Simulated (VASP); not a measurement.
**ClH: single point with PBEsol**

ClH, in a box:

```
CELL_PARAMETERS angstrom
15.00000 0.00000 0.00000
0.00000 15.50000 0.00000
0.00000 0.00000 16.00000
ATOMIC_POSITIONS crystal
Cl 0.46307 0.49899 0.47933
H 0.53693 0.50101 0.52067
```

```json
{
  "Program": "VASP 6.6.1",
  "Task": "single point",
  "Functional": "PBEsol",
  "Potentials or basis": "VASP PAW PBE potentials, release 64 (Cl, H)",
  "Cutoff": "400 eV",
  "k mesh": "1 × 1 × 1",
  "Occupations": "gaussian, width 0.005 eV",
  "Spin": "no spin polarisation"
}
```

The largest force is 0.069 eV/Å and the gap between the frontier levels is 6.89 eV.

Forces in eV/Å, atoms in the order of the input:
```
Cl   0.059  0.002  0.036
H   -0.059 -0.002 -0.036
```

Levels at points of the mesh, in eV from the valence-band top:
```
           k point  band 1  band 2  band 3  band 4  band 5  band 6  band 7  band 8
(0.00, 0.00, 0.00)  -13.11   -3.67    0.00    0.00    6.89    7.96    8.40    8.45
```

Wall time 2.5 min on 1 thread of Intel Xeon 8481C (shared host), peak memory 1.6 GiB.

Caveat: the PAW data sets were made with another functional, which shifts forces and pressure a little.
